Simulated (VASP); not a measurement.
# Ga2TeS5 (P6mm) in VASP: single point with PBE

Aim: the single point of Ga2TeS5 with PBE.

Program: VASP 6.6.1. These are calculated values, not measurements. Logs are shortened: lines on timing, memory, paths and dates and some standing lists are left out, and cuts for length are marked.

## 1. The cell of the first run

Symmetry: P6mm, No. 183, hexagonal system. Conventional cell: a = 5.725 Å, b = 5.725 Å, c = 7.491 Å, α = 90.00°, β = 90.00°, γ = 120.00°. Ga (site symmetry 3m) has 2 S at 2.66 to 2.91 Å and 3 Ga at 3.31 Å within 3.5 Å. Within 3.0 Å of Te (site symmetry 6mm) lie 1 S at 2.24 Å. Within 2.6 Å of S (site symmetry 3m) lie 1 S at 1.93 Å. S (site symmetry 3m) has 1 S at 1.93 Å and 1 Ga at 2.66 Å within 2.7 Å. Within 3.0 Å of S (site symmetry 6mm) lie 1 Te at 2.24 Å.

The cell was generated, and may not be a known phase.

## 2. Single point, PBE

The input, INCAR:

```
SYSTEM = Ga2TeS5
PREC = Accurate
ENCUT = 500
EDIFF = 1E-6
ISMEAR = 0
SIGMA = 0.15
LREAL = .FALSE.
LASPH = .TRUE.
NELM = 120
ALGO = Normal
ISIF = 2
LWAVE = .FALSE.
LCHARG = .TRUE.
GGA = PE
LELF = .TRUE.
LVHAR = .TRUE.
NBANDS = 41
GGA_COMPAT = .FALSE.
```

The input, KPOINTS:

```
regular mesh
0
G
  3 3 2
  0 0 0
```

The input, POSCAR:

```
Ga2TeS5
1.0
    5.7247358090      0.0000000000      0.0000000000
   -2.8623679045      4.9577666405      0.0000000000
    0.0000000000      0.0000000000      7.4910917139
Ga Te S
2 1 5
Direct
    0.3333333333      0.6666666667      0.6637458009
    0.6666666667      0.3333333333      0.6637458009
    0.0000000000      0.0000000000      0.3237567026
    0.3333333333      0.6666666667      0.2754958373
    0.6666666667      0.3333333333      0.2754958373
    0.3333333333      0.6666666667      0.0182281485
    0.6666666667      0.3333333333      0.0182281485
    0.0000000000      0.0000000000      0.0249641441
```

Potentials or basis: VASP PAW PBE potentials, release 64 (Ga_d, Te, S).

The run is started by

```bash
> cat potpaw_PBE.64/Ga_d/POTCAR potpaw_PBE.64/Te/POTCAR potpaw_PBE.64/S/POTCAR > POTCAR
> mpirun -np 1 vasp_std > vasp.out
```

OUTCAR:

```text
SYSTEM = Ga2TeS5
   PREC = Accurate
   ENCUT = 500
   EDIFF = 1E-6
   ISMEAR = 0
   LREAL = .FALSE.
   LASPH = .TRUE.
   NELM = 120
   ISIF = 2
   GGA = PE

 ion  position               nearest neighbor table
   1  0.333  0.667  0.664-   6 2.66
   2  0.667  0.333  0.664-   7 2.66
   3  0.000  0.000  0.324-   8 2.24
   4  0.333  0.667  0.275-   6 1.93
   5  0.667  0.333  0.275-   7 1.93
   6  0.333  0.667  0.018-   4 1.93   1 2.66
   7  0.667  0.333  0.018-   5 1.93   2 2.66
   8  0.000  0.000  0.025-   3 2.24

  LATTYP: Found a hexagonal cell.
 ALAT       =     5.7247358090
 C/A-ratio  =     1.3085480210

  Lattice vectors:

 A1 = (   5.7247358090,   0.0000000000,   0.0000000000)
 A2 = (  -2.8623679045,   4.9577666405,   0.0000000000)
 A3 = (   0.0000000000,   0.0000000000,   7.4910917139)

Analysis of symmetry for initial positions (statically):
=====================================================================
 Subroutine PRICEL returns:
 Original cell was already a primitive cell.

 Routine SETGRP: Setting up the symmetry group for a
 hexagonal supercell.

 Subroutine GETGRP returns: Found 12 space group operations
 (whereof 12 operations were pure point group operations)
 out of a pool of 24 trial point group operations.

The static configuration has the point symmetry C_6v.

Analysis of symmetry for dynamics (positions and initial velocities):
=====================================================================
 Subroutine PRICEL returns:
 Original cell was already a primitive cell.

 Routine SETGRP: Setting up the symmetry group for a
 hexagonal supercell.

 Subroutine GETGRP returns: Found 12 space group operations
 (whereof 12 operations were pure point group operations)
 out of a pool of 24 trial point group operations.

The dynamic configuration has the point symmetry C_6v.

 Subroutine INISYM returns: Found 12 space group operations
 (whereof 12 operations are pure point group operations),
 and found     1 'primitive' translations

----------------------------------------------------------------------------------------

                                     Primitive cell

  volume of cell :     212.6114

  direct lattice vectors                    reciprocal lattice vectors
     5.724735809  0.000000000  0.000000000     0.174680550  0.100851863  0.000000000
    -2.862367905  4.957766641  0.000000000     0.000000000  0.201703725  0.000000000
     0.000000000  0.000000000  7.491091714     0.000000000  0.000000000  0.133491891

  length of vectors
     5.724735809  5.724735809  7.491091714     0.201703725  0.201703725  0.133491891

  position of ions in fractional coordinates (direct lattice)
     0.333333333  0.666666667  0.663745801
     0.666666667  0.333333333  0.663745801
     0.000000000  0.000000000  0.323756703
     0.333333333  0.666666667  0.275495837
     0.666666667  0.333333333  0.275495837
     0.333333333  0.666666667  0.018228149
     0.666666667  0.333333333  0.018228149
     0.000000000  0.000000000  0.024964144

  ion indices of the primitive-cell ions
   primitive index   ion index
                 1           1
                 2           2
                 3           3
                 4           4
                 5           5
                 6           6
                 7           7
                 8           8

----------------------------------------------------------------------------------------

 KPOINTS: regular mesh

Automatic generation of k-mesh.
 Grid dimensions read from file:
 generate k-points for:    3    3    2

 Generating k-lattice:

  Cartesian coordinates                     Fractional coordinates (reciprocal lattice)
     0.058226850  0.033617288  0.000000000     0.333333333  0.000000000  0.000000000
     0.000000000  0.067234575  0.000000000     0.000000000  0.333333333  0.000000000
     0.000000000  0.000000000  0.066745946     0.000000000  0.000000000  0.500000000

  Length of vectors
     0.067234575  0.067234575  0.066745946

  Shift w.r.t. Gamma in fractional coordinates (k-lattice)
     0.000000000  0.000000000  0.000000000

 Subroutine IBZKPT returns following result:
 ===========================================

 Found      6 irreducible k-points:

 Following reciprocal coordinates:
            Coordinates               Weight
  0.000000  0.000000  0.000000      1.000000
  0.333333  0.000000  0.000000      6.000000
  0.333333  0.333333  0.000000      2.000000
  0.000000  0.000000  0.500000      1.000000
  0.333333  0.000000  0.500000      6.000000
  0.333333  0.333333  0.500000      2.000000
   k-points           NKPTS =      6   k-points in BZ     NKDIM =      6   number of bands    NBANDS=     41
   number of dos      NEDOS =    301   number of ions     NIONS =      8
   total plane-waves  NPLWV =  98784
   dimension x,y,z NGX =    42 NGY =   42 NGZ =   56
   dimension x,y,z NGXF=    84 NGYF=   84 NGZF=  112
   ions per type =               2   1   5
   NGX,Y,Z   is equivalent  to a cutoff of  12.20, 12.20, 12.43 a.u.
   NGXF,Y,Z  is equivalent  to a cutoff of  24.39, 24.39, 24.86 a.u.
 SYSTEM =  Ga2TeS5
   PREC   = accura    normal or accurate (medium, high low for compatibility)
   ISTART =      0    job   : 0-new  1-cont  2-samecut
   ICHARG =      2    charge: 1-file 2-atom 10-const
   ISPIN  =      1    spin polarized calculation?
   LNONCOLLINEAR =      F non collinear calculations
   LSORBIT =      F    spin-orbit coupling
   LASPH  =      T    aspherical Exc in radial PAW
   ENCUT  =  500.0 eV  36.75 Ry    6.06 a.u.  10.44 10.44 13.66*2*pi/ulx,y,z
   NELM   =    120;   NELMIN=  2; NELMDL= -5     # of ELM steps
   EDIFF  = 0.1E-05   stopping-criterion for ELM
   LREAL  =      F    real-space projection
   EDIFFG = 0.1E-04   stopping-criterion for IOM
   NSW    =      0    number of steps for IOM
   IBRION =     -1    ionic relax: 0-MD 1-quasi-New 2-CG
   NFREE  =      0    steps in history (QN), initial steepest desc. (CG)
   ISIF   =      2    stress and relaxation
   ISYM   =      2    0-nonsym 1-usesym 2-fastsym
   POTIM  = 0.5000    time-step for ionic-motion
   TEBEG  =    0.0;   TEEND  =   0.0 temperature during run
   PSTRESS=    0.0 pullay stress
   NELECT =      62.0000    total number of electrons
   NUPDOWN=      -1.0000    fix difference up-down
   EMIN   =  10.00;   EMAX   =-10.00  energy-range for DOS
   EFERMI =   0.00;   METHOD = LEGACY
   ISMEAR =     0;   SIGMA  =   0.15  broadening in eV -4-tet -1-fermi 0-gaus
   EFERMI_NEDOS =   21; number of points for ismear=-14 and -15
   IALGO  =     38    algorithm
   IMIX   =      4    mixing-type and parameters
     AMIX     =   0.40;   BMIX     =  1.00
     AMIX_MAG =   1.60;   BMIX_MAG =  1.00
  volume/ion in A,a.u.               =      26.58       179.35
  Fermi-wavevector in a.u.,A,eV,Ry     =   1.085617  2.051518 16.035331  1.178564
  Thomas-Fermi vector in A             =   2.221734
   LORBIT       =      0    0 simple, 1 ext, 2 COOP (PROOUT), +10 PAW based schemes
   GGA     = PE    functional components
   LHFCALC =     F    Hartree Fock is set to
   AEXX    =    0.0000 exact exchange contribution
   IVDW    =     0    specifies the selected vdW correction
   LEPSILON=     F    determine dielectric tensor
   LRPA    =     F    only Hartree local field effects (RPA)
 non-spin polarized calculation
 Gauss-broadening in eV      SIGMA  =   0.15
  energy-cutoff  :      500.00
  volume of cell :      212.61
 maximum number of plane-waves:      5440
 NGX is ok and might be reduce to    42

 number of electron      61.9999994 magnetization

 Free energy of the ion-electron system (eV)
  ---------------------------------------------------
  ext. energy  EPLUGINS =         0.00000000
  ---------------------------------------------------
  free energy    TOTEN  =       -26.26815557 eV

  energy without entropy =      -26.17192524  energy(sigma->0) =      -26.22004040

 E-fermi :   3.5587     XC(G=0):  -8.8279

 val. band max:        3.5521795398   @ k =   0.3333   0.0000   0.0000
 cond. band min:       3.5637717628   @ k =   0.3333   0.0000   0.0000
 fundamental gap:      0.0115922231
 Fermi energy:         3.5587024884

 k-point     1 :       0.0000    0.0000    0.0000
  band No.  band energies     occupation
      1     -12.6793      2.00000
      2     -11.8995      2.00000
      3     -11.6884      2.00000
      4     -11.6595      2.00000
      5     -11.6594      2.00000
      6     -11.6362      2.00000
[... 33 lines left out ...]
     40       6.8736      0.00000
     41       9.2362      0.00000

 k-point     2 :       0.3333    0.0000    0.0000
  band No.  band energies     occupation
      1     -12.4701      2.00000
      2     -12.0328      2.00000
      3     -11.6754      2.00000
      4     -11.6610      2.00000
      5     -11.6558      2.00000
      6     -11.6404      2.00000
[... 33 lines left out ...]
     40       7.7039      0.00000
     41       9.8201      0.00000

 k-point     3 :       0.3333    0.3333    0.0000
  band No.  band energies     occupation
      1     -12.2282      2.00000
      2     -12.2282      2.00000
      3     -11.6628      2.00000
      4     -11.6545      2.00000
      5     -11.6545      2.00000
      6     -11.6506      2.00000
[... 33 lines left out ...]
     40       9.2300      0.00000
     41       9.3039      0.00000

 k-point     4 :       0.0000    0.0000    0.5000
  band No.  band energies     occupation
      1     -12.6530      2.00000
      2     -11.7989      2.00000
      3     -11.7226      2.00000
      4     -11.6664      2.00000
      5     -11.6595      2.00000
      6     -11.6595      2.00000
[... 33 lines left out ...]
     40       7.4898      0.00000
     41       8.3975      0.00000

 k-point     5 :       0.3333    0.0000    0.5000
  band No.  band energies     occupation
      1     -12.4376      2.00000
      2     -11.9648      2.00000
      3     -11.7152      2.00000
      4     -11.6892      2.00000
      5     -11.6611      2.00000
      6     -11.6554      2.00000
[... 33 lines left out ...]
     40       8.1809      0.00000
     41       8.5149      0.00000

 k-point     6 :       0.3333    0.3333    0.5000
  band No.  band energies     occupation
      1     -12.1825      2.00000
      2     -12.1825      2.00000
      3     -11.7037      2.00000
      4     -11.7037      2.00000
      5     -11.6631      2.00000
      6     -11.6505      2.00000
[... 33 lines left out ...]
     40       8.1945      0.00000
     41       8.2033      0.00000

------------------------ aborting loop because EDIFF is reached ----------------------------------------

  FORCE on cell =-STRESS in cart. coord.  units (eV):
  Direction    XX          YY          ZZ          XY          YZ          ZX
  --------------------------------------------------------------------------------------
  -------------------------------------------------------------------------------------
  Total       -0.0993408     -0.0993408     -0.5965822      0.0000000      0.0000000      0.0000000
  in kB       -0.7486032     -0.7486032     -4.4956681      0.0000000      0.0000000      0.0000000
  external PRESSURE =      -1.9976248 kB  Pullay stress =       0.0000000 kB

 VOLUME and BASIS-vectors are now :
 -----------------------------------------------------------------------------
  energy-cutoff  :      500.00
  volume of cell :      212.61
      direct lattice vectors                 reciprocal lattice vectors
     5.724735809  0.000000000  0.000000000     0.174680550  0.100851863  0.000000000
    -2.862367905  4.957766641  0.000000000     0.000000000  0.201703725  0.000000000
     0.000000000  0.000000000  7.491091714     0.000000000  0.000000000  0.133491891

 POSITION                                       TOTAL-FORCE (eV/Angst)
 -----------------------------------------------------------------------------------
     -0.00000      3.30518      4.97218         0.000000     -0.000000     -0.006930
      2.86237      1.65259      4.97218        -0.000000     -0.000000     -0.006930
      0.00000      0.00000      2.42529        -0.000000     -0.000000     -0.099184
     -0.00000      3.30518      2.06376         0.000000     -0.000000     -0.149848
      2.86237      1.65259      2.06376        -0.000000     -0.000000     -0.149848
     -0.00000      3.30518      0.13655         0.000000     -0.000000      0.174359
      2.86237      1.65259      0.13655        -0.000000      0.000000      0.174359
      0.00000      0.00000      0.18701        -0.000000     -0.000000      0.064023
 -----------------------------------------------------------------------------------
    total drift:                                0.000000      0.000000     -0.001535

  FREE ENERGIE OF THE ION-ELECTRON SYSTEM (eV)
  ---------------------------------------------------
  free  energy   TOTEN  =       -26.2681555650 eV

  energy  without entropy=      -26.1719252403  energy(sigma->0) =      -26.22004040
```

Wall time 77 s (1 thread of Intel Xeon 8481C, shared host); peak memory 0.32 GiB.

What came out:

* Free energy: -26.2682 eV
* Pressure: -0.2 GPa
* Largest force: 0.174 eV/Å
* Band gap on the k mesh: zero (bands 31 and 32 overlap by 0.13 eV)

Forces in eV/Å, atoms in the order of the input:
```
Ga   0.000  0.000 -0.007
Ga   0.000  0.000 -0.007
Te   0.000  0.000 -0.099
S    0.000  0.000 -0.150
S    0.000  0.000 -0.150
S    0.000  0.000  0.174
S    0.000  0.000  0.174
S    0.000  0.000  0.064
```

Levels at points of the mesh, in eV from the Fermi level:
```tsv
k point	band 29	band 30	band 31	band 32	band 33	band 34
(0.00, 0.00, 0.00)	-1.73	-1.11	-1.11	-0.14	0.30	0.30
(0.00, 0.00, 0.50)	-1.86	-1.12	-1.12	0.95	0.95	1.81
```

Caveat: the k points lie up to 0.42 Å⁻¹ apart; spin-orbit coupling is left out, which moves the levels of the heavy elements.
